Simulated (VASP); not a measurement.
# HfW (F-43m) in VASP: a series of runs

The runs below take HfW through single point, relaxation of cell and atoms, with PBE.

Program: VASP 6.6.1. These are calculated values, not measurements. Logs are shortened: lines on timing, memory, paths and dates and some standing lists are left out, and cuts for length are marked.

## Step 1: The cell of the first run

Symmetry: F-43m, No. 216, cubic system. The conventional cell has a = 6.147 Å, b = 6.147 Å, c = 6.147 Å, α = 90.00°, β = 90.00°, γ = 90.00°. Within 3.5 Å of Hf (site symmetry -43m) lie 4 W at 2.66 Å. Within 3.5 Å of W (site symmetry -43m) lie 4 Hf at 2.66 Å.

## Step 2: Single point, PBE

File INCAR:

```
ALGO = Fast
EDIFF = 1E-6
ENCUT = 520
GGA = PE
ISIF = 2
ISMEAR = 0
LASPH = True
LCHARG = True
LELF = True
LREAL = False
LVHAR = True
LWAVE = False
NBANDS = 19
NELM = 100
PREC = Accurate
SIGMA = 0.1
```

File KPOINTS:

```
k-points
0
Gamma
  16 16 16
```

File POSCAR:

```
HfW
1.0
    0.0000000000      3.0732888086      3.0732888086
    3.0732888086      0.0000000000      3.0732888086
    3.0732888086      3.0732888086      0.0000000000
Hf W
1 1
Direct
    0.2500000000      0.2500000000      0.2500000000
    0.0000000000      0.0000000000      0.0000000000
```

Potentials or basis: VASP PAW PBE potentials, release 64 (Hf_pv, W_sv).

Launch:

```bash
cat potpaw_PBE.64/Hf_pv/POTCAR potpaw_PBE.64/W_sv/POTCAR > POTCAR
mpirun -np 1 vasp_std > vasp.out
```

OUTCAR:

```text
EDIFF = 1E-6
   ENCUT = 520
   GGA = PE
   ISIF = 2
   ISMEAR = 0
   LASPH = True
   LREAL = False
   NELM = 100
   PREC = Accurate

 ion  position               nearest neighbor table
   1  0.250  0.250  0.250-   2 2.66   2 2.66   2 2.66   2 2.66
   2  0.000  0.000  0.000-   1 2.66   1 2.66   1 2.66   1 2.66

  LATTYP: Found a face centered cubic cell.
 ALAT       =     6.1465776172

  Lattice vectors:

 A1 = (   0.0000000000,   3.0732888086,   3.0732888086)
 A2 = (   3.0732888086,   0.0000000000,   3.0732888086)
 A3 = (   3.0732888086,   3.0732888086,   0.0000000000)

Analysis of symmetry for initial positions (statically):
=====================================================================
 Subroutine PRICEL returns:
 Original cell was already a primitive cell.

 Routine SETGRP: Setting up the symmetry group for a
 face centered cubic supercell.

 Subroutine GETGRP returns: Found 24 space group operations
 (whereof 24 operations were pure point group operations)
 out of a pool of 48 trial point group operations.

The static configuration has the point symmetry T_d .

Analysis of symmetry for dynamics (positions and initial velocities):
=====================================================================
 Subroutine PRICEL returns:
 Original cell was already a primitive cell.

 Routine SETGRP: Setting up the symmetry group for a
 face centered cubic supercell.

 Subroutine GETGRP returns: Found 24 space group operations
 (whereof 24 operations were pure point group operations)
 out of a pool of 48 trial point group operations.

The dynamic configuration has the point symmetry T_d .

 Subroutine INISYM returns: Found 24 space group operations
 (whereof 24 operations are pure point group operations),
 and found     1 'primitive' translations

----------------------------------------------------------------------------------------

                                     Primitive cell

  volume of cell :      58.0551

  direct lattice vectors                    reciprocal lattice vectors
     0.000000000  3.073288809  3.073288809    -0.162692162  0.162692162  0.162692162
     3.073288809  0.000000000  3.073288809     0.162692162 -0.162692162  0.162692162
     3.073288809  3.073288809  0.000000000     0.162692162  0.162692162 -0.162692162

  length of vectors
     4.346286714  4.346286714  4.346286714     0.281791090  0.281791090  0.281791090

  position of ions in fractional coordinates (direct lattice)
     0.250000000  0.250000000  0.250000000
     0.000000000  0.000000000  0.000000000

  ion indices of the primitive-cell ions
   primitive index   ion index
                 1           1
                 2           2

----------------------------------------------------------------------------------------

 KPOINTS: k-points

Automatic generation of k-mesh.
 Grid dimensions read from file:
 generate k-points for:   16   16   16

 Generating k-lattice:

  Cartesian coordinates                     Fractional coordinates (reciprocal lattice)
    -0.010168260  0.010168260  0.010168260     0.062500000  0.000000000  0.000000000
     0.010168260 -0.010168260  0.010168260     0.000000000  0.062500000  0.000000000
     0.010168260  0.010168260 -0.010168260     0.000000000  0.000000000  0.062500000

  Length of vectors
     0.017611943  0.017611943  0.017611943

  Shift w.r.t. Gamma in fractional coordinates (k-lattice)
     0.000000000  0.000000000  0.000000000

 Subroutine IBZKPT returns following result:
 ===========================================

 Found    145 irreducible k-points:

 Following reciprocal coordinates:
            Coordinates               Weight
  0.000000  0.000000  0.000000      1.000000
  0.062500  0.000000  0.000000      8.000000
  0.125000  0.000000  0.000000      8.000000
  0.187500  0.000000  0.000000      8.000000
  0.250000  0.000000  0.000000      8.000000
  0.312500  0.000000  0.000000      8.000000
[... 16 lines left out ...]
 -0.125000  0.062500  0.000000     24.000000
 -0.062500  0.062500  0.000000     12.000000
 [... further k-points ...]
   k-points           NKPTS =    145   k-points in BZ     NKDIM =    145   number of bands    NBANDS=     19
   number of dos      NEDOS =    301   number of ions     NIONS =      2
   total plane-waves  NPLWV =  32768
   dimension x,y,z NGX =    32 NGY =   32 NGZ =   32
   dimension x,y,z NGXF=    64 NGYF=   64 NGZF=   64
   ions per type =               1   1
   NGX,Y,Z   is equivalent  to a cutoff of  12.24, 12.24, 12.24 a.u.
   NGXF,Y,Z  is equivalent  to a cutoff of  24.48, 24.48, 24.48 a.u.
 SYSTEM =  unknown system
   PREC   = accura    normal or accurate (medium, high low for compatibility)
   ISTART =      0    job   : 0-new  1-cont  2-samecut
   ICHARG =      2    charge: 1-file 2-atom 10-const
   ISPIN  =      1    spin polarized calculation?
   LNONCOLLINEAR =      F non collinear calculations
   LSORBIT =      F    spin-orbit coupling
   LASPH  =      T    aspherical Exc in radial PAW
   ENCUT  =  520.0 eV  38.22 Ry    6.18 a.u.   8.08  8.08  8.08*2*pi/ulx,y,z
   NELM   =    100;   NELMIN=  2; NELMDL= -5     # of ELM steps
   EDIFF  = 0.1E-05   stopping-criterion for ELM
   LREAL  =      F    real-space projection
   EDIFFG = 0.1E-04   stopping-criterion for IOM
   NSW    =      0    number of steps for IOM
   IBRION =     -1    ionic relax: 0-MD 1-quasi-New 2-CG
   NFREE  =      0    steps in history (QN), initial steepest desc. (CG)
   ISIF   =      2    stress and relaxation
   ISYM   =      2    0-nonsym 1-usesym 2-fastsym
   POTIM  = 0.5000    time-step for ionic-motion
   TEBEG  =    0.0;   TEEND  =   0.0 temperature during run
   PSTRESS=    0.0 pullay stress
   NELECT =      24.0000    total number of electrons
   NUPDOWN=      -1.0000    fix difference up-down
   EMIN   =  10.00;   EMAX   =-10.00  energy-range for DOS
   EFERMI =   0.00;   METHOD = LEGACY
   ISMEAR =     0;   SIGMA  =   0.10  broadening in eV -4-tet -1-fermi 0-gaus
   EFERMI_NEDOS =   21; number of points for ismear=-14 and -15
   IALGO  =     68    algorithm
   IMIX   =      4    mixing-type and parameters
     AMIX     =   0.40;   BMIX     =  1.00
     AMIX_MAG =   1.60;   BMIX_MAG =  1.00
  volume/ion in A,a.u.               =      29.03       195.89
  Fermi-wavevector in a.u.,A,eV,Ry     =   1.219547  2.304610 20.235875  1.487295
  Thomas-Fermi vector in A             =   2.354795
   LORBIT       =      0    0 simple, 1 ext, 2 COOP (PROOUT), +10 PAW based schemes
   GGA     = PE    functional components
   LHFCALC =     F    Hartree Fock is set to
   AEXX    =    0.0000 exact exchange contribution
   IVDW    =     0    specifies the selected vdW correction
   LEPSILON=     F    determine dielectric tensor
   LRPA    =     F    only Hartree local field effects (RPA)
 non-spin polarized calculation
 RMM-DIIS sequential band-by-band and
 Gauss-broadening in eV      SIGMA  =   0.10
  energy-cutoff  :      520.00
  volume of cell :       58.06
 maximum number of plane-waves:      1588
   NGX = 17   NGY = 17   NGZ = 17

 number of electron      24.0000004 magnetization

 Free energy of the ion-electron system (eV)
  ---------------------------------------------------
  ext. energy  EPLUGINS =         0.00000000
  ---------------------------------------------------
  free energy    TOTEN  =       -17.11891274 eV

  energy without entropy =      -17.09819264  energy(sigma->0) =      -17.10855269

 E-fermi :   3.0182     XC(G=0):  -9.8907

 val. band max:        3.0177720405   @ k =   0.5000   0.1875   0.0625
 cond. band min:       3.0193453157   @ k =  -0.4375   0.1875   0.0625
 fundamental gap:      0.0015732752
 Fermi energy:         3.0182255931

 k-point     1 :       0.0000    0.0000    0.0000
  band No.  band energies     occupation
      1     -69.9032      2.00000
      2     -34.1987      2.00000
      3     -34.1987      2.00000
      4     -34.1987      2.00000
      5     -26.8528      2.00000
      6     -26.8528      2.00000
[... 11 lines left out ...]
     18       9.0247      0.00000
     19      12.4143      0.00000

 k-point     2 :       0.0625    0.0000    0.0000
  band No.  band energies     occupation
      1     -69.9033      2.00000
      2     -34.1990      2.00000
      3     -34.1990      2.00000
      4     -34.1988      2.00000
      5     -26.8535      2.00000
      6     -26.8524      2.00000
[... 11 lines left out ...]
     18       9.0075      0.00000
     19      12.4761      0.00000

 k-point     3 :       0.1250    0.0000    0.0000
  band No.  band energies     occupation
      1     -69.9034      2.00000
      2     -34.1998      2.00000
      3     -34.1998      2.00000
      4     -34.1988      2.00000
      5     -26.8553      2.00000
      6     -26.8510      2.00000
[... 11 lines left out ...]
     18       8.9559      0.00000
     19      12.4795      0.00000

 k-point     4 :       0.1875    0.0000    0.0000
  band No.  band energies     occupation
      1     -69.9034      2.00000
      2     -34.2009      2.00000
      3     -34.2009      2.00000
      4     -34.1989      2.00000
      5     -26.8579      2.00000
      6     -26.8490      2.00000
[... 11 lines left out ...]
     18       8.8685      0.00000
     19      12.3117      0.00000

 k-point     5 :       0.2500    0.0000    0.0000
  band No.  band energies     occupation
      1     -69.9035      2.00000
      2     -34.2023      2.00000
      3     -34.2023      2.00000
      4     -34.1991      2.00000
      5     -26.8609      2.00000
      6     -26.8467      2.00000
[... 11 lines left out ...]
     18       8.7417      0.00000
     19      11.0794      0.00000

 k-point     6 :       0.3125    0.0000    0.0000
  band No.  band energies     occupation
      1     -69.9037      2.00000
      2     -34.2037      2.00000
      3     -34.2037      2.00000
      4     -34.1992      2.00000
      5     -26.8639      2.00000
      6     -26.8443      2.00000
[... 11 lines left out ...]
     18       8.5728      0.00000
     19       9.9335      0.00000

 k-point     7 :       0.3750    0.0000    0.0000
  band No.  band energies     occupation
      1     -69.9037      2.00000
      2     -34.2048      2.00000
      3     -34.2048      2.00000
      4     -34.1994      2.00000
      5     -26.8663      2.00000
      6     -26.8423      2.00000
[... 11 lines left out ...]
     18       8.3716      0.00000
     19       9.0069      0.00000

 k-point     8 :       0.4375    0.0000    0.0000
  band No.  band energies     occupation
      1     -69.9038      2.00000
      2     -34.2056      2.00000
      3     -34.2056      2.00000
      4     -34.1995      2.00000
      5     -26.8680      2.00000
      6     -26.8410      2.00000
[... 256 lines left out ...]
 k-point    20 :      -0.3125    0.0625    0.0000
  band No.  band energies     occupation
      1     -69.9037      2.00000
      2     -34.2064      2.00000
      3     -34.2038      2.00000
      4     -34.1975      2.00000
      5     -26.8659      2.00000
      6     -26.8440      2.00000
[... 11 lines left out ...]
     18       8.7482      0.00000
     19       9.5981      0.00000

 k-point    21 :      -0.2500    0.0625    0.0000
  band No.  band energies     occupation
      1     -69.9036      2.00000
      2     -34.2049      2.00000
      3     -34.2025      2.00000
      4     -34.1977      2.00000
      5     -26.8631      2.00000
      6     -26.8463      2.00000
[... 11 lines left out ...]
     18       8.9081      0.00000
     19      10.6737      0.00000

 k-point    22 :      -0.1875    0.0625    0.0000
  band No.  band energies     occupation
      1     -69.9035      2.00000
      2     -34.2031      2.00000
      3     -34.2011      2.00000
      4     -34.1980      2.00000
      5     -26.8600      2.00000
      6     -26.8487      2.00000
[... 11 lines left out ...]
     18       9.0049      0.00000
     19      12.2182      0.00000

 k-point    23 :      -0.1250    0.0625    0.0000
  band No.  band energies     occupation
      1     -69.9034      2.00000
      2     -34.2014      2.00000
      3     -34.2000      2.00000
      4     -34.1982      2.00000
      5     -26.8572      2.00000
      6     -26.8507      2.00000
[... 11 lines left out ...]
     18       9.0484      0.00000
     19      12.4898      0.00000

 k-point    24 :      -0.0625    0.0625    0.0000
  band No.  band energies     occupation
      1     -69.9034      2.00000
      2     -34.2000      2.00000
      3     -34.1992      2.00000
      4     -34.1985      2.00000
      5     -26.8548      2.00000
      6     -26.8520      2.00000
[... 11 lines left out ...]
     18       9.0475      0.00000
     19      12.5159      0.00000

 [... further k-points ...]

------------------------ aborting loop because EDIFF is reached ----------------------------------------

  FORCE on cell =-STRESS in cart. coord.  units (eV):
  Direction    XX          YY          ZZ          XY          YZ          ZX
  --------------------------------------------------------------------------------------
  -------------------------------------------------------------------------------------
  Total       -0.0803537     -0.0803537     -0.0803537      0.0000000      0.0000000      0.0000000
  in kB       -2.2175655     -2.2175655     -2.2175655      0.0000000      0.0000000      0.0000000
  external PRESSURE =      -2.2175655 kB  Pullay stress =       0.0000000 kB

 VOLUME and BASIS-vectors are now :
 -----------------------------------------------------------------------------
  energy-cutoff  :      520.00
  volume of cell :       58.06
      direct lattice vectors                 reciprocal lattice vectors
     0.000000000  3.073288809  3.073288809    -0.162692162  0.162692162  0.162692162
     3.073288809  0.000000000  3.073288809     0.162692162 -0.162692162  0.162692162
     3.073288809  3.073288809  0.000000000     0.162692162  0.162692162 -0.162692162

 POSITION                                       TOTAL-FORCE (eV/Angst)
 -----------------------------------------------------------------------------------
      1.53664      1.53664      1.53664        -0.000000     -0.000000     -0.000000
      0.00000      0.00000      0.00000         0.000000      0.000000      0.000000
 -----------------------------------------------------------------------------------
    total drift:                               -0.000000     -0.000000     -0.000000

  FREE ENERGIE OF THE ION-ELECTRON SYSTEM (eV)
  ---------------------------------------------------
  free  energy   TOTEN  =       -17.1189127410 eV

  energy  without entropy=      -17.0981926420  energy(sigma->0) =      -17.10855269
```

Wall time 7.2 min (1 thread of Intel Xeon 8259CL, shared host); peak memory 0.27 GiB.

What came out:

| Quantity | Value |
| --- | --- |
| Free energy | -17.1189 eV |
| Pressure | -0.2 GPa |
| Band gap on the k mesh | zero (bands 12 and 13 overlap by 0.58 eV) |

Caveat: spin-orbit coupling is left out, which moves the levels of the heavy elements.

## Step 3: Relaxation of cell and atoms, PBE

File INCAR:

```
ALGO = Fast ; EDIFF = 1E-7
EDIFFG = -0.01 ; ENCUT = 600
GGA = PE ; IBRION = 2
ISIF = 3 ; ISMEAR = 0
LASPH = T ; LCHARG = F
LREAL = F ; LWAVE = F
NELM = 100 ; NSW = 100
PREC = Accurate ; SIGMA = 0.1
```

KPOINTS is that of step 2.

POSCAR is that of step 2.

Potentials or basis: VASP PAW PBE potentials, release 64 (Hf_pv, W_sv).

Launch:

```bash
cat potpaw_PBE.64/Hf_pv/POTCAR potpaw_PBE.64/W_sv/POTCAR > POTCAR
mpirun -np 1 vasp_std > vasp.out
```

It took 23 min on 1 thread of Intel Xeon 8259CL, shared host; peak memory 0.32 GiB.

The run converged. Its results:

```yaml
Free_energy: -17.1193 eV
Relaxed_volume: 28.93 Å³/atom
Relaxed_cell: a = 4.341 Å, b = 4.341 Å, c = 4.341 Å, α = 60.00°, β = 60.00°, γ = 60.00°
Space_group_after_relaxing_to_0.1_Å: F-43m (No. 216)
Energy_gained_by_relaxing: 0.1 meV/atom
Ionic_steps: 3
Pressure_after_relaxing: 0.0 GPa
Band_gap_on_the_k_mesh: zero (bands 12 and 13 overlap by 0.58 eV)
```

Step by step:
| step | energy change (eV) | largest force (eV/Å) | pressure (GPa) | volume (Å³) |
| --- | --- | --- | --- | --- |
| 1 | 0.0000 | 0.0000 | -0.21 | 58.06 |
| 2 | -0.0001 | 0.0000 | 0.14 | 57.74 |
| 3 | -0.0001 | 0.0000 | 0.00 | 57.86 |

Final structure:
```yaml
crystal:
  lattice:
    - [0.00000, 3.06984, 3.06984]
    - [3.06984, 0.00000, 3.06984]
    - [3.06984, 3.06984, 0.00000]
  atoms:
    - { symbol: Hf, position: [0.25000, 0.25000, 0.25000] }
    - { symbol: W, position: [0.00000, 0.00000, 0.00000] }
```

Levels at points of the mesh, in eV from the Fermi level:
```
           k point  band 10  band 11  band 12  band 13  band 14  band 15
(0.00, 0.00, 0.00)    -0.86    -0.25    -0.25    -0.25     2.26     2.26
(0.50, 0.00, 0.00)    -0.75    -0.75    -0.28    -0.28    -0.06     3.30
(0.50, 0.50, 0.00)    -1.09    -0.76    -0.19    -0.19     1.00     2.99
```

Caveat: spin-orbit coupling is left out, which moves the levels of the heavy elements.
